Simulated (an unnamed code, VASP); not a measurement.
# Two plane-wave programs on Sn

INCAR

```
PREC     = Accurate       # precision mode
ENCUT    = 520            # plane-wave cutoff, eV
EDIFF    = 1E-7           # SCF threshold, eV
ISMEAR   = 0              # smearing method
SIGMA    = 0.15           # smearing width, eV
LREAL    = F              # projectors in reciprocal space
LASPH    = T              # aspherical terms in the spheres
NELM     = 100            # most SCF steps
ALGO     = Fast           # electronic algorithm
ISIF     = 2              # what is computed and relaxed
LWAVE    = F              # write WAVECAR
LCHARG   = T              # write CHGCAR
GGA      = PE             # functional
LELF     = T              # ELF
LVHAR    = T            
NBANDS   = 21             # bands
```

KPOINTS

```
regular mesh
0
Gamma
  12 12 12
```

File POSCAR:

```
Sn
1.0
    0.0000000000      3.0021800000      3.2456000000
    3.4890200000      0.0000000000      3.2456000000
    3.4890200000      3.0021800000      0.0000000000
Sn
2
Direct
    0.5000000000      0.5000000000      0.5000000000
    0.7500000000      0.7500000000      0.7500000000
```

Input for the unnamed code:

```yaml
crystal:
  lattice:
    - [0.0, 3.00218, 3.2456]
    - [3.48902, 0.0, 3.2456]
    - [3.48902, 3.00218, 0.0]
  atoms:
    - { symbol: Sn, position: [0.5, 0.5, 0.5] }
    - { symbol: Sn, position: [0.75, 0.75, 0.75] }
basis:
  ecutwfc: 420
kpoints:
  mp_grid: { grid: [12, 12, 12] }
hamiltonian:
  xc: pbe
scf:
  occupations: { method: gaussian, width: 0.15 }
output:
  forces: true
  stress: true
  eigenvalues: true
```

Change from the starting cell: strain +0.0750 x Voigt [1, -1, 0, 0, 0, 0], atoms carried along.

Alike in both runs: task single point; functional PBE; k mesh 12 × 12 × 12; occupations gaussian, width 0.15 eV; no spin polarisation.

```csv
,VASP,unnamed code
version,VASP 6.6.1,unnamed code
potentials or method,"VASP PAW PBE potentials, release 64 (Sn_d)","scalar-relativistic, plane waves, PAW"
plane-wave cutoff (eV),520,420
valence electrons in the cell,28,28
```

```csv
,VASP,unnamed code,unnamed code less VASP
gap on the k mesh at the Fermi level (eV),none,none,-
pressure (GPa),3.3,3.3,+0.06
"traceless stress, the component that is largest in VASP (GPa)",-2.34,-2.34,-0.001
```

A gap of «none» marks a metal or a gap that the smearing closes.
